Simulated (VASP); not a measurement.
# Sb in VASP: further runs

Runs on Sb. Level: LDA. Tasks: single point.

Program: VASP 6.6.1. These are calculated values, not measurements. Logs are shortened: lines on timing, memory, paths and dates and some standing lists are left out, and cuts for length are marked.

### 1 The cell of the first run

The cell holds a slab with vacuum, 3 atoms: a = 3.314 Å, b = 3.314 Å, c = 21.411 Å, α = 90.00°, β = 90.00°, γ = 120.00°.

### 2 Single point, LDA

Input file INCAR:

```
  ALGO = Normal
  DIPOL = 0.5 0.5 0.500
  EDIFF = 1E-6
  ENCUT = 400
  GGA = CA
  GGA_COMPAT = F
  IDIPOL = 3
  ISIF = 2
  ISMEAR = -1
  LASPH = T
  LCHARG = T
  LDIPOL = T
  LELF = T
  LREAL = F
  LVACPOTAV = T
  LVHAR = T
  LWAVE = F
  NBANDS = 14
  NELM = 120
  NELMDL = -8
  PREC = Accurate
  SIGMA = 0.05
```

Input file KPOINTS:

```
k-points
0
Gamma
  14 14 1
```

Input file POSCAR:

```
Sb
1.0
    3.3135280279      0.0000000000      0.0000000000
   -1.6567640140      2.8695994483      0.0000000000
    0.0000000000      0.0000000000     21.4110000000
Sb
3
Direct
    0.1666666665      0.3333333335      0.3736404510
    0.5000000005      0.9999999995      0.4999999996
    0.8333333335      0.6666666665      0.6263595490
```

Potentials or basis: VASP PAW LDA potentials, release 64 (Sb).

Command:

```
$ cat potpaw_LDA.64/Sb/POTCAR > POTCAR
$ mpirun -np 1 vasp_std > vasp.out
```

OUTCAR:

```text
EDIFF = 1E-6
   ENCUT = 400
   GGA = CA
   ISIF = 2
   ISMEAR = -1
   LASPH = T
   LREAL = F
   NELM = 120
   NELMDL = -8
   PREC = Accurate

 ion  position               nearest neighbor table
   1  0.167  0.333  0.374-   2 3.31   2 3.31   2 3.31
   2  0.500  1.000  0.500-   1 3.31   1 3.31   1 3.31   3 3.31   3 3.31   3 3.31
   3  0.833  0.667  0.626-   2 3.31   2 3.31   2 3.31

  LATTYP: Found a hexagonal cell.
 ALAT       =     3.3135280279
 C/A-ratio  =     6.4616927395

  Lattice vectors:

 A1 = (   3.3135280279,   0.0000000000,   0.0000000000)
 A2 = (  -1.6567640140,   2.8695994483,   0.0000000000)
 A3 = (   0.0000000000,   0.0000000000,  21.4110000000)

Analysis of symmetry for initial positions (statically):
=====================================================================
 Subroutine PRICEL returns:
 Original cell was already a primitive cell.

 Routine SETGRP: Setting up the symmetry group for a
 hexagonal supercell.

 Subroutine GETGRP returns: Found 12 space group operations
 (whereof  4 operations were pure point group operations)
 out of a pool of 24 trial point group operations.

The static configuration has the point symmetry C_2h.
 The point group associated with its full space group is D_3d.

Analysis of symmetry for dynamics (positions and initial velocities):
=====================================================================
 Subroutine PRICEL returns:
 Original cell was already a primitive cell.

 Routine SETGRP: Setting up the symmetry group for a
 hexagonal supercell.

 Subroutine GETGRP returns: Found 12 space group operations
 (whereof  4 operations were pure point group operations)
 out of a pool of 24 trial point group operations.

The dynamic configuration has the point symmetry C_2h.
 The point group associated with its full space group is D_3d.

 Subroutine INISYM returns: Found 12 space group operations
 (whereof  4 operations are pure point group operations),
 and found     1 'primitive' translations

----------------------------------------------------------------------------------------

                                     Primitive cell

  volume of cell :     203.5865

  direct lattice vectors                    reciprocal lattice vectors
     3.313528028  0.000000000  0.000000000     0.301793132  0.174240346  0.000000000
    -1.656764014  2.869599448  0.000000000     0.000000000  0.348480691  0.000000000
     0.000000000  0.000000000 21.411000000     0.000000000  0.000000000  0.046704965

  length of vectors
     3.313528028  3.313528028 21.411000000     0.348480691  0.348480691  0.046704965

  position of ions in fractional coordinates (direct lattice)
     0.166666666  0.333333334  0.373640451
     0.500000001  0.999999999  0.500000000
     0.833333334  0.666666666  0.626359549

  ion indices of the primitive-cell ions
   primitive index   ion index
                 1           1
                 2           2
                 3           3

----------------------------------------------------------------------------------------

 KPOINTS: k-points

Automatic generation of k-mesh.
 Grid dimensions read from file:
 generate k-points for:   14   14    1

 Generating k-lattice:

  Cartesian coordinates                     Fractional coordinates (reciprocal lattice)
     0.021556652  0.012445739  0.000000000     0.071428571  0.000000000  0.000000000
     0.000000000  0.024891478  0.000000000     0.000000000  0.071428571  0.000000000
     0.000000000  0.000000000  0.046704965     0.000000000  0.000000000  1.000000000

  Length of vectors
     0.024891478  0.024891478  0.046704965

  Shift w.r.t. Gamma in fractional coordinates (k-lattice)
     0.000000000  0.000000000  0.000000000

 Subroutine IBZKPT returns following result:
 ===========================================

 Found     24 irreducible k-points:

 Following reciprocal coordinates:
            Coordinates               Weight
  0.000000  0.000000  0.000000      1.000000
  0.071429  0.000000  0.000000      6.000000
  0.142857  0.000000  0.000000      6.000000
  0.214286 -0.000000  0.000000      6.000000
  0.285714 -0.000000  0.000000      6.000000
  0.357143 -0.000000  0.000000      6.000000
[... 16 lines left out ...]
  0.285714  0.285714  0.000000      6.000000
  0.357143  0.285714  0.000000      6.000000
   k-points           NKPTS =     24   k-points in BZ     NKDIM =     24   number of bands    NBANDS=     14
   number of dos      NEDOS =    301   number of ions     NIONS =      3
   total plane-waves  NPLWV =  80640
   dimension x,y,z NGX =    24 NGY =   24 NGZ =  140
   dimension x,y,z NGXF=    48 NGYF=   48 NGZF=  280
   ions per type =               3
   NGX,Y,Z   is equivalent  to a cutoff of  12.04, 12.04, 10.87 a.u.
   NGXF,Y,Z  is equivalent  to a cutoff of  24.08, 24.08, 21.74 a.u.
 SYSTEM =  unknown system
   PREC   = accura    normal or accurate (medium, high low for compatibility)
   ISTART =      0    job   : 0-new  1-cont  2-samecut
   ICHARG =      2    charge: 1-file 2-atom 10-const
   ISPIN  =      1    spin polarized calculation?
   LNONCOLLINEAR =      F non collinear calculations
   LSORBIT =      F    spin-orbit coupling
   LASPH  =      T    aspherical Exc in radial PAW
   ENCUT  =  400.0 eV  29.40 Ry    5.42 a.u.   5.40  5.40 34.92*2*pi/ulx,y,z
   NELM   =    120;   NELMIN=  2; NELMDL= -8     # of ELM steps
   EDIFF  = 0.1E-05   stopping-criterion for ELM
   LREAL  =      F    real-space projection
   EDIFFG = 0.1E-04   stopping-criterion for IOM
   NSW    =      0    number of steps for IOM
   IBRION =     -1    ionic relax: 0-MD 1-quasi-New 2-CG
   NFREE  =      0    steps in history (QN), initial steepest desc. (CG)
   ISIF   =      2    stress and relaxation
   ISYM   =      2    0-nonsym 1-usesym 2-fastsym
   POTIM  = 0.5000    time-step for ionic-motion
   TEBEG  =    0.0;   TEEND  =   0.0 temperature during run
   PSTRESS=    0.0 pullay stress
   NELECT =      15.0000    total number of electrons
   NUPDOWN=      -1.0000    fix difference up-down
   EMIN   =  10.00;   EMAX   =-10.00  energy-range for DOS
   EFERMI =   0.00;   METHOD = LEGACY
   ISMEAR =    -1;   SIGMA  =   0.05  broadening in eV -4-tet -1-fermi 0-gaus
   EFERMI_NEDOS =   21; number of points for ismear=-14 and -15
   IALGO  =     38    algorithm
   IMIX   =      4    mixing-type and parameters
     AMIX     =   0.40;   BMIX     =  1.00
     AMIX_MAG =   1.60;   BMIX_MAG =  1.00
  volume/ion in A,a.u.               =      67.86       457.96
  Fermi-wavevector in a.u.,A,eV,Ry     =   0.686313  1.296944  6.408693  0.471026
  Thomas-Fermi vector in A             =   1.766506
   LORBIT       =      0    0 simple, 1 ext, 2 COOP (PROOUT), +10 PAW based schemes
   GGA     = CA    functional components
   LHFCALC =     F    Hartree Fock is set to
   AEXX    =    0.0000 exact exchange contribution
   IVDW    =     0    specifies the selected vdW correction
   LEPSILON=     F    determine dielectric tensor
   LRPA    =     F    only Hartree local field effects (RPA)
 non-spin polarized calculation
  energy-cutoff  :      400.00
  volume of cell :      203.59
 maximum number of plane-waves:      3777
 NGX is ok and might be reduce to    24

 number of electron      15.0000001 magnetization

 dipolmoment           0.000000      0.000000      0.000000 electrons x Angstroem

 Free energy of the ion-electron system (eV)
  ---------------------------------------------------
  ext. energy  EPLUGINS =         0.00000000
  ---------------------------------------------------
  free energy    TOTEN  =       -13.01362296 eV

  energy without entropy =      -12.98895828  energy(sigma->0) =      -13.00129062

 E-fermi :   0.6228     XC(G=0):  -4.7850

 val. band max:        0.6021420561   @ k =   0.2857   0.2143   0.0000
 cond. band min:       0.6584257824   @ k =   0.2857   0.0714   0.0000
 fundamental gap:      0.0562837263
 Fermi energy:         0.6227643138

 k-point     1 :       0.0000    0.0000    0.0000
  band No.  band energies     occupation
      1     -12.2836      2.00000
      2     -10.9744      2.00000
      3      -9.4508      2.00000
      4      -4.1511      2.00000
      5      -1.1847      2.00000
      6       2.2099      0.00000
      7       4.5280      0.00000
      8       4.6547      0.00000
      9       4.6547      0.00000
     10       5.1796      0.00000
     11       5.4733      0.00000
     12       5.4733      0.00000
     13       5.6818      0.00000
     14       6.0365      0.00000

 k-point     2 :       0.0714    0.0000    0.0000
  band No.  band energies     occupation
      1     -12.1905      2.00000
      2     -10.8831      2.00000
      3      -9.3644      2.00000
      4      -4.0581      2.00000
      5      -1.1057      2.00000
      6       2.2641      0.00000
      7       3.7145      0.00000
      8       4.3015      0.00000
      9       4.6170      0.00000
     10       4.6686      0.00000
     11       5.2620      0.00000
     12       5.2737      0.00000
     13       5.4364      0.00000
     14       5.7742      0.00000

 k-point     3 :       0.1429    0.0000    0.0000
  band No.  band energies     occupation
      1     -11.9120      2.00000
      2     -10.6104      2.00000
      3      -9.1078      2.00000
      4      -3.7823      2.00000
      5      -0.8834      2.00000
      6       1.8742      0.00000
      7       2.3668      0.00000
      8       3.1470      0.00000
      9       3.6011      0.00000
     10       4.0212      0.00000
     11       4.7101      0.00000
     12       4.8929      0.00000
     13       5.4788      0.00000
     14       5.6917      0.00000
[... 324 lines left out ...]
 k-point    23 :       0.2857    0.2857    0.0000
  band No.  band energies     occupation
      1      -8.2337      2.00000
      2      -7.3547      2.00000
      3      -6.9138      2.00000
      4      -3.4706      2.00000
      5      -3.3934      2.00000
      6      -2.4931      2.00000
      7      -2.3736      2.00000
      8      -0.9604      2.00000
      9      -0.8383      2.00000
     10       0.5705      1.47965
     11       1.7058      0.00000
     12       2.4239      0.00000
     13       5.8303      0.00000
     14       6.8787      0.00000

 k-point    24 :       0.3571    0.2857    0.0000
  band No.  band energies     occupation
      1      -7.7033      2.00000
      2      -7.2027      2.00000
      3      -7.0109      2.00000
      4      -3.7037      2.00000
      5      -3.1277      2.00000
      6      -3.0384      2.00000
      7      -2.1156      2.00000
      8      -1.7772      2.00000
      9      -1.0759      2.00000
     10       1.2753      0.00000
     11       1.4154      0.00000
     12       2.0896      0.00000
     13       6.2193      0.00000
     14       6.2666      0.00000

------------------------ aborting loop because EDIFF is reached ----------------------------------------

  FORCE on cell =-STRESS in cart. coord.  units (eV):
  Direction    XX          YY          ZZ          XY          YZ          ZX
  --------------------------------------------------------------------------------------
  -------------------------------------------------------------------------------------
  Total       -2.0300238     -2.0300238     -0.4074118      0.0000000     -0.0000000      0.0000000
  in kB      -15.9758077    -15.9758077     -3.2062350      0.0000000     -0.0000000      0.0000000
  external PRESSURE =     -11.7192834 kB  Pullay stress =       0.0000000 kB

 VOLUME and BASIS-vectors are now :
 -----------------------------------------------------------------------------
  energy-cutoff  :      400.00
  volume of cell :      203.59
      direct lattice vectors                 reciprocal lattice vectors
     3.313528028  0.000000000  0.000000000     0.301793132  0.174240346  0.000000000
    -1.656764014  2.869599448  0.000000000     0.000000000  0.348480691  0.000000000
     0.000000000  0.000000000 21.411000000     0.000000000  0.000000000  0.046704965

 POSITION                                       TOTAL-FORCE (eV/Angst)
 -----------------------------------------------------------------------------------
     -0.00000      0.95653      8.00002         0.000000     -0.000000      0.073857
      0.00000      2.86960     10.70550        -0.000000     -0.000000      0.000000
      1.65676      1.91307     13.41098        -0.000000      0.000000     -0.073857
 -----------------------------------------------------------------------------------
    total drift:                               -0.000000      0.000000      0.000003

  FREE ENERGIE OF THE ION-ELECTRON SYSTEM (eV)
  ---------------------------------------------------
  free  energy   TOTEN  =       -13.0136229555 eV

  energy  without entropy=      -12.9889582784  energy(sigma->0) =      -13.00129062

 vacuum level on the upper side and lower side of the slab         5.142         5.142
```

Run time: 61 s. Hardware: 1 thread of Intel Xeon (Emerald Rapids), shared host; peak memory 0.22 GiB.

Results:

| Quantity | Value |
| --- | --- |
| Free energy | -13.0136 eV |
| Largest force | 0.074 eV/Å |
| Band gap on the k mesh | zero (an odd number of electrons rules out a gap without spin polarisation) |

Forces in eV/Å, atoms in the order of the input:
```
Sb   0.000  0.000  0.074
Sb   0.000  0.000  0.000
Sb   0.000  0.000 -0.074
```

Levels at points of the mesh, in eV from the Fermi level:
```
           k point  band 3  band 4  band 5  band 6  band 7  band 8  band 9  band 10  band 11  band 12
(0.00, 0.00, 0.00)  -10.07   -4.77   -1.81    1.59    3.91    4.03    4.03     4.56     4.85     4.85
(0.50, 0.00, 0.00)   -7.81   -5.47   -4.36   -4.14   -0.53   -0.37    0.77     1.94     2.02     3.24
```

Caveat: spin-orbit coupling is left out, which moves the levels of the heavy elements; an odd number of electrons without spin polarisation forces a metal; a magnetic or distorted state may lie lower.

(Part 1 of 2 ends here.)

The gap in the log of VASP goes by the Fermi energy; the results here count the filled bands.